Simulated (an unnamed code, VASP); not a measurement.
**AsAu: VASP beside the unnamed code**

Contents of INCAR:

```
SYSTEM = AsAu
  PREC = Accurate
  ENCUT = 600
  EDIFF = 1E-7
  ISMEAR = 0
  SIGMA = 0.1
  LREAL = .False.
  LASPH = .True.
  NELM = 100
  ALGO = Normal
  ISIF = 3
  LWAVE = .False.
  LCHARG = .False.
  GGA = PE
  IBRION = 2
  NSW = 90
  EDIFFG = -0.04
```

File KPOINTS:

```
Automatic mesh
0
Gamma
  4 4 4
  0 0 0
```

POSCAR

```
AsAu
1.0
    5.2500712079      0.0000000000      0.0000000000
    0.0000000000      5.2500712079      0.0000000000
    0.0000000000      0.0000000000      5.2500712079
As Au
4 4
Direct
    0.1340000000      0.1340000000      0.1340000000
    0.3660000000      0.8660000000      0.6340000000
    0.6340000000      0.3660000000      0.8660000000
    0.8660000000      0.6340000000      0.3660000000
    0.8445000000      0.8445000000      0.8445000000
    0.6555000000      0.1555000000      0.3445000000
    0.3445000000      0.6555000000      0.1555000000
    0.1555000000      0.3445000000      0.6555000000
```

Input for the unnamed code:

```yaml
crystal:
  lattice:
    - [5.2500712079, 0.0, 0.0]
    - [0.0, 5.2500712079, 0.0]
    - [0.0, 0.0, 5.2500712079]
  atoms:
    - { symbol: As, position: [0.134, 0.134, 0.134] }
    - { symbol: As, position: [0.366, 0.866, 0.634] }
    - { symbol: As, position: [0.634, 0.366, 0.866] }
    - { symbol: As, position: [0.866, 0.634, 0.366] }
    - { symbol: Au, position: [0.8445, 0.8445, 0.8445] }
    - { symbol: Au, position: [0.6555, 0.1555, 0.3445] }
    - { symbol: Au, position: [0.3445, 0.6555, 0.1555] }
    - { symbol: Au, position: [0.1555, 0.3445, 0.6555] }
basis:
  ecutwfc: 420
kpoints:
  mp_grid: { grid: [4, 4, 4] }
hamiltonian:
  xc: pbe
scf:
  occupations: { method: gaussian, width: 0.1 }
  lower_state_search: "off"
output:
  forces: true
  stress: true
  eigenvalues: true
relax:
  adjacent_minimum: "off"
  f_tol: 0.04
  max_steps: 70
  cell: { stress_tol: 0.4 }
```

Alike in both runs: task relaxation of cell and atoms; functional PBE; k mesh 4 × 4 × 4; occupations gaussian, width 0.1 eV; no spin polarisation.

|  | VASP | unnamed code |
| --- | --- | --- |
| version | VASP 6.6.1 | unnamed code |
| potentials or method | VASP PAW PBE potentials, release 64 (As, Au), cutoff 600 eV | scalar-relativistic, plane waves, PAW |
| valence electrons in the cell | 64 | 136 |

```tsv
	VASP	unnamed code	unnamed code less VASP
gap on the k mesh at the Fermi level, each at its own relaxed structure (eV)	none	none	-
relaxed volume (Å³/atom)	23.64	24.24	+0.595
relaxed cell length with the largest relative difference (Å)	5.740	5.788	+0.0478
```

A gap of «none» marks a metal or a gap that the smearing closes. VASP's potentials hold 64 valence electrons a cell and the unnamed code's 136, so a difference there can come from the potentials and not from the codes.

Spin-orbit coupling is off throughout. Noted on VASP's run: the volume moved by over 15 %.

How long it took:

- unnamed code: 83 s of wall time on 1 thread of an Intel Xeon 6975P-C (Granite Rapids), started by `dft run input.yaml --threads 1 --pin off --max-ram 2560MiB --backend cpu --events-out ev --progress --plain --runs-dir out`.

Each run was timed once on a host shared with other jobs, which can slow it. The unnamed code's time covers its whole relaxation, of 12 steps. The unnamed code was a development build.
